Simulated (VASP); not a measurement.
# TaTeS in VASP: notebook, part 2 of 2

VASP 6.6.1. Earlier steps stand in the parts before.

## Step 3: Single point, PBE, collinear spin

INCAR reads:

```
SYSTEM = TaTeS
PREC = Accurate
ENCUT = 400
EDIFF = 1E-6
ISMEAR = 0
SIGMA = 0.1
LREAL = .FALSE.
LASPH = .TRUE.
NELM = 200
ALGO = Normal
ISIF = 2
LWAVE = .FALSE.
LCHARG = .FALSE.
ISPIN = 2
MAGMOM = 1 0 0
LORBIT = 11
LMAXMIX = 4
LDIPOL = .TRUE.
IDIPOL = 3
DIPOL = 0.5 0.5 0.291
GGA = PE
NBANDS = 22
GGA_COMPAT = .FALSE.
NELMDL = -8
```

KPOINTS reads:

```
Automatic mesh
0
G
  6 6 1
  0 0 0
```

POSCAR reads:

```
TaTeS
1.0
    3.5399513441     -0.0000000029      0.0000000000
   -1.7699756695      3.0656877936      0.0000000000
    0.0000000000      0.0000000000     30.6641228800
Ta Te S
1 1 1
Direct
    0.0000000000      0.0000000000      0.2855705085
    0.6666666667      0.3333333333      0.3487462609
    0.3333333333      0.6666666667      0.2397339937
```

Potentials or basis: VASP PAW PBE potentials, release 64 (Ta_pv, Te, S).

Launch:

```
$ cat potpaw_PBE.64/Ta_pv/POTCAR potpaw_PBE.64/Te/POTCAR potpaw_PBE.64/S/POTCAR > POTCAR
$ mpirun -np 1 vasp_std > vasp.out
```

OUTCAR:

```text
SYSTEM = TaTeS
   PREC = Accurate
   ENCUT = 400
   EDIFF = 1E-6
   ISMEAR = 0
   LREAL = .FALSE.
   LASPH = .TRUE.
   NELM = 200
   ISIF = 2
   ISPIN = 2
   LORBIT = 11
   GGA = PE
   NELMDL = -8

 ion  position               nearest neighbor table
   1  0.000  0.000  0.286-   3 2.48   3 2.48   3 2.48   2 2.82   2 2.82   2 2.82
   2  0.667  0.333  0.349-   1 2.82   1 2.82   1 2.82
   3  0.333  0.667  0.240-   1 2.48   1 2.48   1 2.48

  LATTYP: Found a hexagonal cell.
 ALAT       =     3.5399513441
 C/A-ratio  =     8.6623006644

  Lattice vectors:

 A1 = (   3.5399513441,  -0.0000000029,   0.0000000000)
 A2 = (  -1.7699756695,   3.0656877936,   0.0000000000)
[... 556 lines left out ...]
     3.539951344 -0.000000003  0.000000000     0.282489759  0.163095538  0.000000000
    -1.769975669  3.065687794  0.000000000     0.000000000  0.326191076  0.000000000
     0.000000000  0.000000000 30.664122880     0.000000000  0.000000000  0.032611401

 POSITION                                       TOTAL-FORCE (eV/Angst)
 -----------------------------------------------------------------------------------
      0.00000      0.00000      8.75677         0.000000      0.000000     -0.205863
      1.76998      1.02190     10.69400         0.000000     -0.000000      0.103329
      0.00000      2.04379      7.35123        -0.000000      0.000000      0.102535
 -----------------------------------------------------------------------------------
    total drift:                                0.000000      0.000000     -0.000064

  FREE ENERGIE OF THE ION-ELECTRON SYSTEM (eV)
  ---------------------------------------------------
  free  energy   TOTEN  =       -20.9661671213 eV

  energy  without entropy=      -20.9548966862  energy(sigma->0) =      -20.96053190

 vacuum level on the upper side and lower side of the slab         1.757         2.538

 total charge

# of ion       s       p       d       tot
------------------------------------------
    1        0.291   6.164   2.288   8.743
    2        1.386   1.994   0.056   3.436
    3        1.347   2.371   0.000   3.718
--------------------------------------------------
tot          3.024  10.530   2.344  15.897

 magnetization (x)

# of ion       s       p       d       tot
------------------------------------------
    1        0.007   0.005   0.357   0.370
    2       -0.000   0.000   0.004   0.004
    3        0.000   0.021   0.000   0.021
--------------------------------------------------
tot          0.008   0.026   0.362   0.396
```

stdout:

```text
POSCAR found type information on POSCAR TaTeS
 POSCAR found :  3 types and       3 ions
 scaLAPACK will be used
 LDA part: xc-table for (Slater+PW92), standard interpolation
 POSCAR, INCAR and KPOINTS ok, starting setup
 FFT: planning ... GRIDC
 FFT: planning ... GRID_SOFT
 FFT: planning ... GRID
 WAVECAR not read
 entering main loop
```

Wall time 3.4 min (1 thread of Intel Xeon (Emerald Rapids), shared host); peak memory 0.42 GiB.

What came out:

* Free energy: -20.9662 eV
* Largest force: 0.206 eV/Å
* Net moment: 0.60 μB per cell
* Site moments: Ta +0.37; Te +0.00; S +0.02 μB
* Valence electrons inside the program's atomic spheres: Ta 8.74; Te 3.44; S 3.72

Forces on the atoms (eV/Å):
```
Ta   0.000  0.000 -0.206
Te   0.000  0.000  0.103
S    0.000  0.000  0.103
```

Levels at points of the mesh, in eV from the Fermi level:
Spin up:
| k point | band 8 | band 9 | band 10 | band 11 | band 12 | band 13 | band 14 | band 15 | band 16 | band 17 |
| --- | --- | --- | --- | --- | --- | --- | --- | --- | --- | --- |
| (0.00, 0.00, 0.00) | -3.70 | -2.88 | -0.11 | -0.11 | 0.27 | 0.46 | 0.46 | 3.26 | 3.91 | 3.91 |
| (0.50, 0.00, 0.00) | -4.02 | -3.72 | -2.79 | -1.26 | -1.05 | 1.85 | 2.08 | 2.95 | 3.91 | 4.46 |
Spin down:
```csv
k point,band 8,band 9,band 10,band 11,band 12,band 13,band 14,band 15
"(0.00, 0.00, 0.00)",-3.57,-2.81,0.25,0.25,0.50,0.50,0.58,3.36
"(0.50, 0.00, 0.00)",-3.88,-3.60,-2.72,-1.20,-0.74,2.21,2.44,3.11
```

Caveat: a moment this small can come from the mesh or the smearing; spin-orbit coupling is left out, which moves the levels of the heavy elements.

## Step 4: Single point, PBE

INCAR reads:

```
SYSTEM = TaTeS
ALGO     = Normal         ! electronic algorithm
DIPOL    = 0.5 0.5 0.291
EDIFF    = 1E-6           ! SCF threshold, eV
ENCUT    = 400            ! plane-wave cutoff, eV
GGA      = PE             ! functional
GGA_COMPAT= .FALSE.      
IDIPOL   = 3            
ISIF     = 2              ! what is computed and relaxed
ISMEAR   = 0              ! smearing method
LASPH    = .TRUE.         ! aspherical terms in the spheres
LCHARG   = .FALSE.        ! write CHGCAR
LDIPOL   = .TRUE.       
LREAL    = .FALSE.        ! projectors in reciprocal space
LWAVE    = .FALSE.        ! write WAVECAR
NBANDS   = 18             ! bands
NELM     = 120            ! most SCF steps
NELMDL   = -8           
PREC     = Accurate       ! precision mode
SIGMA    = 0.1            ! smearing width, eV
```

KPOINTS reads:

```
k-points
0
G
  6 6 1
  0 0 0
```

POSCAR is that of step 3.

Launch:

```
$ cat potpaw_PBE.64/Ta_pv/POTCAR potpaw_PBE.64/Te/POTCAR potpaw_PBE.64/S/POTCAR > POTCAR
$ mpirun -np 1 vasp_std > vasp.out
```

It took 57 s on 1 thread of Intel Xeon 8481C, shared host; peak memory 0.33 GiB.

Results (log left out):

| Property | Result |
| --- | --- |
| Free energy | -20.9539 eV |
| Largest force | 0.040 eV/Å |
| Band gap on the k mesh | zero (an odd number of electrons rules out a gap without spin polarisation) |

Forces on the atoms (eV/Å):
```
Ta   0.000  0.000 -0.040
Te   0.000  0.000  0.014
S    0.000  0.000  0.025
```

Levels at points of the mesh, in eV from the Fermi level:
```
           k point  band 8  band 9  band 10  band 11  band 12  band 13  band 14  band 15
(0.00, 0.00, 0.00)   -3.67   -2.90     0.03     0.03     0.39     0.43     0.43     3.25
(0.50, 0.00, 0.00)   -3.99   -3.70    -2.81    -1.28    -0.93     1.98     2.22     2.98
```

Caveat: spin-orbit coupling is left out, which moves the levels of the heavy elements; an odd number of electrons without spin polarisation forces a metal; a magnetic or distorted state may lie lower.

## Step 5: Single point, PBE

This run uses another cell than the first one.

INCAR reads:

```
  PREC = Accurate
  ENCUT = 400
  EDIFF = 1E-6
  ISMEAR = 0
  SIGMA = 0.1
  LREAL = False
  LASPH = True
  NELM = 120
  ALGO = Normal
  ISIF = 2
  LWAVE = False
  LCHARG = False
  LDIPOL = True
  IDIPOL = 3
  DIPOL = 0.5 0.5 0.496
  GGA = PE
  NBANDS = 18
  GGA_COMPAT = False
  NELMDL = -8
```

KPOINTS reads:

```
Automatic mesh
0
Gamma
  6 6 1
```

POSCAR reads:

```
TaTeS
1.0
    3.4787229100      0.0000000000      0.0000000000
   -1.7393614500      3.0126631100      0.0000000000
    0.0000000000      0.0000000000     18.0000000000
Ta Te S
1 1 1
Direct
    0.0000000000      0.0000000000      0.4890000000
    0.6666666700      0.3333333300      0.5953350400
    0.3333333300      0.6666666700      0.4046649600
```

Launch:

```
$ cat potpaw_PBE.64/Ta_pv/POTCAR potpaw_PBE.64/Te/POTCAR potpaw_PBE.64/S/POTCAR > POTCAR
$ mpirun -np 1 vasp_std > vasp.out
```

Run time: 30 s. Hardware: 1 thread of Intel Xeon 8481C, shared host; peak memory 0.25 GiB.

It converged, with:

- Free energy: -20.8972 eV
- Largest force: 1.185 eV/Å
- Band gap on the k mesh: zero (an odd number of electrons rules out a gap without spin polarisation)

Forces on the atoms (eV/Å):
```
Ta   0.000  0.000 -1.185
Te   0.000  0.000  0.463
S    0.000  0.000  0.722
```

Levels at points of the mesh, in eV from the Fermi level:
| k point | band 7 | band 8 | band 9 | band 10 | band 11 | band 12 | band 13 | band 14 | band 15 | band 16 |
| --- | --- | --- | --- | --- | --- | --- | --- | --- | --- | --- |
| (0.00, 0.00, 0.00) | -3.20 | -3.20 | -2.92 | 0.05 | 0.13 | 0.13 | 0.54 | 0.54 | 3.30 | 3.98 |
| (0.50, 0.00, 0.00) | -4.95 | -4.00 | -3.37 | -2.76 | -1.19 | -1.13 | 2.27 | 2.43 | 3.22 | 4.02 |

Caveat: spin-orbit coupling is left out, which moves the levels of the heavy elements; an odd number of electrons without spin polarisation forces a metal; a magnetic or distorted state may lie lower.

## Step 6: Summary

```csv
spin,cell,k mesh,gap on the mesh (eV),largest force (eV/Å)
off,"a = 3.542, b = 3.542, c = 30.664 Å, angles 90.0, 90.0, 120.0°, 3 atoms, atomic positions A",18 × 18 × 1,none,0.02
collinear,"a = 3.540, b = 3.540, c = 30.664 Å, angles 90.0, 90.0, 120.0°, 3 atoms, atomic positions B",6 × 6 × 1,none,0.21
off,"a = 3.540, b = 3.540, c = 30.664 Å, angles 90.0, 90.0, 120.0°, 3 atoms, atomic positions B",6 × 6 × 1,none,0.04
off,"a = 3.479, b = 3.479, c = 18.000 Å, angles 90.0, 90.0, 120.0°, 3 atoms, atomic positions C",6 × 6 × 1,none,1.18
```

Alike in all rows: task single point; level PBE; potentials or basis VASP PAW PBE potentials, release 64 (Ta_pv, Te, S); cutoff (eV) 400; smearing gaussian 0.1 eV.

Caveats: spin-orbit coupling is left out, which moves the levels of the heavy elements; an odd number of electrons without spin polarisation forces a metal (at least some runs); a magnetic or distorted state may lie lower (at least some runs); a moment this small can come from the mesh or the smearing (at least some runs).

Total energies depend on the potentials used, so only differences within one code and one set of settings carry meaning.
